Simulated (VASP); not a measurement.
# LuAl3N4 (P-4m2) in VASP: single point with PBE

Aim: the single point of LuAl3N4 with PBE.

Everything below comes from runs of VASP 6.6.1. Logs are shortened: lines on timing, memory, paths and dates and some standing lists are left out, and cuts for length are marked.

**1. The cell of the first run**

It takes space group P-4m2 (No. 115, tetragonal). Conventional cell: a = 4.176 Å, b = 4.176 Å, c = 8.616 Å, α = 90.00°, β = 90.00°, γ = 90.00°. Lu (site symmetry -4m2) has 4 N at 2.27 Å and 6 Al at 2.95 to 3.00 Å within 3.1 Å. Within 2.5 Å of Al (site symmetry 2mm) lie 2 N at 1.86 Å. Within 3.7 Å of Al (site symmetry -4m2) lie 8 N at 2.83 Å and 4 Lu at 2.95 Å. N (site symmetry m) has 1 N at 1.37 Å and 1 Al at 1.86 Å within 1.9 Å.

The cell was generated, and may not be a known phase.

**2. Single point, PBE**

The input, INCAR:

```
PREC = Accurate
ENCUT = 600
EDIFF = 1E-6
ISMEAR = 0
SIGMA = 0.15
LREAL = False
LASPH = True
NELM = 120
ALGO = Normal
ISIF = 2
LWAVE = False
LCHARG = False
GGA = PE
NBANDS = 37
GGA_COMPAT = False
```

The input, KPOINTS:

```
regular mesh
0
Gamma
  3 3 2
```

The input, POSCAR:

```
LuAl3N4
1.0
    4.1756221450      0.0000000000      0.0000000000
    0.0000000000      4.1756221450      0.0000000000
    0.0000000000      0.0000000000      8.6163610965
Lu Al N
1 3 4
Direct
    0.5000000000      0.5000000000      0.5000000000
    0.5000000000      0.5000000000      0.8487433484
    0.5000000000      0.5000000000      0.1512566516
    0.0000000000      0.0000000000      0.5000000000
    0.8364971053      0.5000000000      0.2926835141
    0.1635028947      0.5000000000      0.2926835141
    0.5000000000      0.1635028947      0.7073164859
    0.5000000000      0.8364971053      0.7073164859
```

Potentials or basis: VASP PAW PBE potentials, release 64 (Lu, Al, N).

Command:

```sh
> cat potpaw_PBE.64/Lu/POTCAR potpaw_PBE.64/Al/POTCAR potpaw_PBE.64/N/POTCAR > POTCAR
> mpirun -np 1 vasp_std > vasp.out
```

OUTCAR:

```text
PREC = Accurate
   ENCUT = 600
   EDIFF = 1E-6
   ISMEAR = 0
   LREAL = False
   LASPH = True
   NELM = 120
   ISIF = 2
   GGA = PE

 ion  position               nearest neighbor table
   1  0.500  0.500  0.500-   5 2.27   6 2.27   7 2.27   8 2.27   4 2.95   4 2.95   4 2.95   4 2.95
                             2 3.00   3 3.00
   2  0.500  0.500  0.849-   7 1.86   8 1.86   3 2.61   1 3.00
   3  0.500  0.500  0.151-   5 1.86   6 1.86   2 2.61   1 3.00
   4  0.000  0.000  0.500-   1 2.95   1 2.95   1 2.95   1 2.95
   5  0.836  0.500  0.293-   6 1.37   3 1.86   1 2.27
   6  0.164  0.500  0.293-   5 1.37   3 1.86   1 2.27
   7  0.500  0.164  0.707-   8 1.37   2 1.86   1 2.27
   8  0.500  0.836  0.707-   7 1.37   2 1.86   1 2.27

  LATTYP: Found a simple tetragonal cell.
 ALAT       =     4.1756221450
 C/A-ratio  =     2.0634915702

  Lattice vectors:

 A1 = (   4.1756221450,   0.0000000000,   0.0000000000)
 A2 = (   0.0000000000,   4.1756221450,   0.0000000000)
 A3 = (   0.0000000000,   0.0000000000,   8.6163610965)

Analysis of symmetry for initial positions (statically):
=====================================================================
 Subroutine PRICEL returns:
 Original cell was already a primitive cell.

 Routine SETGRP: Setting up the symmetry group for a
 simple tetragonal supercell.

 Subroutine GETGRP returns: Found  8 space group operations
 (whereof  8 operations were pure point group operations)
 out of a pool of 16 trial point group operations.

The static configuration has the point symmetry D_2d.

Analysis of symmetry for dynamics (positions and initial velocities):
=====================================================================
 Subroutine PRICEL returns:
 Original cell was already a primitive cell.

 Routine SETGRP: Setting up the symmetry group for a
 simple tetragonal supercell.

 Subroutine GETGRP returns: Found  8 space group operations
 (whereof  8 operations were pure point group operations)
 out of a pool of 16 trial point group operations.

The dynamic configuration has the point symmetry D_2d.

 Subroutine INISYM returns: Found  8 space group operations
 (whereof  8 operations are pure point group operations),
 and found     1 'primitive' translations

[... 90 lines left out ...]
   NSW    =      0    number of steps for IOM
   IBRION =     -1    ionic relax: 0-MD 1-quasi-New 2-CG
   NFREE  =      0    steps in history (QN), initial steepest desc. (CG)
   ISIF   =      2    stress and relaxation
   ISYM   =      2    0-nonsym 1-usesym 2-fastsym
   POTIM  = 0.5000    time-step for ionic-motion
   TEBEG  =    0.0;   TEEND  =   0.0 temperature during run
   PSTRESS=    0.0 pullay stress
   NELECT =      54.0000    total number of electrons
   NUPDOWN=      -1.0000    fix difference up-down
   EMIN   =  10.00;   EMAX   =-10.00  energy-range for DOS
   EFERMI =   0.00;   METHOD = LEGACY
   ISMEAR =     0;   SIGMA  =   0.15  broadening in eV -4-tet -1-fermi 0-gaus
   EFERMI_NEDOS =   21; number of points for ismear=-14 and -15
   IALGO  =     38    algorithm
   IMIX   =      4    mixing-type and parameters
     AMIX     =   0.40;   BMIX     =  1.00
     AMIX_MAG =   1.60;   BMIX_MAG =  1.00
  volume/ion in A,a.u.               =      18.78       126.73
  Fermi-wavevector in a.u.,A,eV,Ry     =   1.163994  2.199629 18.434282  1.354882
  Thomas-Fermi vector in A             =   2.300537
   LORBIT       =      0    0 simple, 1 ext, 2 COOP (PROOUT), +10 PAW based schemes
   GGA     = PE    functional components
   LHFCALC =     F    Hartree Fock is set to
   AEXX    =    0.0000 exact exchange contribution
   IVDW    =     0    specifies the selected vdW correction
   LEPSILON=     F    determine dielectric tensor
   LRPA    =     F    only Hartree local field effects (RPA)
 non-spin polarized calculation
 Gauss-broadening in eV      SIGMA  =   0.15
  energy-cutoff  :      600.00
  volume of cell :      150.23
 maximum number of plane-waves:      5055
 NGX is ok and might be reduce to    36

 number of electron      54.0000001 magnetization

 Free energy of the ion-electron system (eV)
  ---------------------------------------------------
  ext. energy  EPLUGINS =         0.00000000
  ---------------------------------------------------
  free energy    TOTEN  =       -47.68268300 eV

  energy without entropy =      -47.65597753  energy(sigma->0) =      -47.66933026

 E-fermi :   3.0808     XC(G=0):  -8.7135

 val. band max:        2.9369566176   @ k =   0.3333   0.0000   0.0000
 cond. band min:       3.1448403444   @ k =   0.0000   0.0000   0.0000
 fundamental gap:      0.2078837268
 Fermi energy:         3.0808232576

 k-point     1 :       0.0000    0.0000    0.0000
  band No.  band energies     occupation
      1     -52.1297      2.00000
      2     -23.0071      2.00000
      3     -22.9409      2.00000
      4     -22.9409      2.00000
      5     -16.1560      2.00000
      6     -15.9405      2.00000
[... 229 lines left out ...]
     36       8.2484      0.00000
     37       8.6245      0.00000

------------------------ aborting loop because EDIFF is reached ----------------------------------------

  FORCE on cell =-STRESS in cart. coord.  units (eV):
  Direction    XX          YY          ZZ          XY          YZ          ZX
  --------------------------------------------------------------------------------------
  -------------------------------------------------------------------------------------
  Total       -0.0040448     -0.0040448      0.0350604      0.0000000     -0.0000000      0.0000000
  in kB       -0.0431362     -0.0431362      0.3739051      0.0000000     -0.0000000      0.0000000
  external PRESSURE =       0.0958776 kB  Pullay stress =       0.0000000 kB

 VOLUME and BASIS-vectors are now :
 -----------------------------------------------------------------------------
  energy-cutoff  :      600.00
  volume of cell :      150.23
      direct lattice vectors                 reciprocal lattice vectors
     4.175622145  0.000000000  0.000000000     0.239485271  0.000000000  0.000000000
     0.000000000  4.175622145  0.000000000     0.000000000  0.239485271  0.000000000
     0.000000000  0.000000000  8.616361097     0.000000000  0.000000000  0.116058274

 POSITION                                       TOTAL-FORCE (eV/Angst)
 -----------------------------------------------------------------------------------
      2.08781      2.08781      4.30818         0.000000      0.000000      0.000000
      2.08781      2.08781      7.31308         0.000000      0.000000     -0.021921
      2.08781      2.08781      1.30328         0.000000      0.000000      0.021921
      0.00000      0.00000      4.30818         0.000000      0.000000      0.000000
      3.49290      2.08781      2.52187        -0.088100      0.000000     -0.029733
      0.68273      2.08781      2.52187         0.088100     -0.000000     -0.029733
      2.08781      0.68273      6.09449         0.000000      0.088100      0.029733
      2.08781      3.49290      6.09449         0.000000     -0.088100      0.029733
 -----------------------------------------------------------------------------------
    total drift:                                0.000000      0.000000      0.000000

  FREE ENERGIE OF THE ION-ELECTRON SYSTEM (eV)
  ---------------------------------------------------
  free  energy   TOTEN  =       -47.6826829975 eV

  energy  without entropy=      -47.6559775255  energy(sigma->0) =      -47.66933026
```

OSZICAR:

```text
N       E                     dE             d eps       ncg     rms          rms(c)
DAV:   1     0.443255418841E+03    0.44326E+03   -0.24027E+04   663   0.372E+03
DAV:   2     0.236529899551E+02   -0.41960E+03   -0.39291E+03   566   0.697E+02
DAV:   3    -0.485180264858E+02   -0.72171E+02   -0.69473E+02   546   0.152E+02
DAV:   4    -0.553763993718E+02   -0.68584E+01   -0.68168E+01   664   0.435E+01
DAV:   5    -0.557551840889E+02   -0.37878E+00   -0.37779E+00   760   0.807E+00    0.170E+01
DAV:   6    -0.487204747758E+02    0.70347E+01   -0.52051E+01   744   0.791E+01    0.896E+00
DAV:   7    -0.477457000692E+02    0.97477E+00   -0.86757E+00   720   0.500E+01    0.456E+00
DAV:   8    -0.476969494568E+02    0.48751E-01   -0.17827E+00   584   0.675E+00    0.175E+00
DAV:   9    -0.476781208416E+02    0.18829E-01   -0.24518E-01   723   0.442E+00    0.542E-01
DAV:  10    -0.476802702676E+02   -0.21494E-02   -0.38887E-02   632   0.148E+00    0.191E-01
DAV:  11    -0.476816529872E+02   -0.13827E-02   -0.42098E-03   534   0.333E-01    0.903E-02
DAV:  12    -0.476822669691E+02   -0.61398E-03   -0.15259E-03   632   0.206E-01    0.453E-02
DAV:  13    -0.476826367552E+02   -0.36979E-03   -0.53331E-04   531   0.105E-01    0.162E-02
DAV:  14    -0.476826631028E+02   -0.26348E-04   -0.57754E-05   608   0.752E-02    0.731E-03
DAV:  15    -0.476826805296E+02   -0.17427E-04   -0.24016E-05   550   0.268E-02    0.332E-03
DAV:  16    -0.476826828206E+02   -0.22910E-05   -0.58168E-06   488   0.258E-02    0.127E-03
DAV:  17    -0.476826829975E+02   -0.17695E-06   -0.59827E-07   390   0.843E-03
   1 F= -.47682683E+02 E0= -.47669330E+02  d E =-.267055E-01
```

stdout:

```text
POSCAR found type information on POSCAR LuAlN
 POSCAR found :  3 types and       8 ions
 scaLAPACK will be used
 LDA part: xc-table for (Slater+PW92), standard interpolation
 POSCAR, INCAR and KPOINTS ok, starting setup
 FFT: planning ... GRIDC
 FFT: planning ... GRID_SOFT
 FFT: planning ... GRID
 WAVECAR not read
 entering main loop
```

It took 51 s on 1 thread of Intel Xeon 8481C, shared host; peak memory 0.31 GiB.

Results:

- Free energy: -47.6827 eV
- Pressure: 0.0 GPa
- Largest force: 0.093 eV/Å
- Band gap on the k mesh: zero (bands 27 and 28 overlap by 0.51 eV)

Forces in eV/Å, atoms in the order of the input:
```
Lu   0.000  0.000  0.000
Al   0.000  0.000 -0.022
Al   0.000  0.000  0.022
Al   0.000  0.000  0.000
N   -0.088  0.000 -0.030
N    0.088  0.000 -0.030
N    0.000  0.088  0.030
N    0.000 -0.088  0.030
```

Caveat: the k points lie up to 0.50 Å⁻¹ apart, too coarse for converged energies and pressures of a metal; spin-orbit coupling is left out, which moves the levels of the heavy elements.

The gap in the log of VASP goes by the Fermi energy; the results here count the filled bands.